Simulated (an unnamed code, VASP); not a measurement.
ReHg2Sb2: VASP beside the unnamed code

```
Re Hg Sb
1.0
     3.66695    0.00000    0.00000
     0.00000    3.66695    0.00000
     0.00000    0.00000    9.83027
Re Hg Sb
1 2 2
Direct
  0.00000 0.00000 0.00000
  0.00000 0.50000 0.50000
  0.50000 0.00000 0.50000
  0.50000 0.50000 0.15372
  0.50000 0.50000 0.84628
```

Change from the starting cell: species swapped into the CeMg2Si2 type (P4/mmm, No. 123).

Alike in both runs: functional PBE; k mesh 10 × 10 × 4; occupations gaussian, width 0.1 eV; no spin polarisation.

The unnamed code relaxed the structure, and its values are those at the end. VASP's run is a single point on that final structure, the one shown.

```csv
,VASP,unnamed code
version,VASP 6.6.1,unnamed code
potentials or method,"VASP PAW PBE potentials, release 64 (Re_sv_GW, Hg_sv_GW, Sb_d_GW)","scalar-relativistic, plane waves, PAW"
plane-wave cutoff (eV),560,420
valence electrons in the cell,85,85
```

|  | VASP | unnamed code | unnamed code less VASP |
| --- | --- | --- | --- |
| gap on the k mesh at the Fermi level (eV) | none | none | - |
| pressure (GPa) | -0.2 | 0.0 | +0.21 |

A gap of «none» marks a metal or a gap that the smearing closes.

Neither program's run includes spin-orbit coupling.

How long it took:

- unnamed code: 137 s of wall time on 1 thread of an Arm Neoverse V2, started by `dft run input.yaml --threads 1 --pin off --max-ram 2048MiB --backend cpu --events-out ev --progress --plain --runs-dir out`.

Each run was timed once on a shared host, so it is rough. The unnamed code's time covers its whole relaxation, of 5 steps. The unnamed code was a development build.
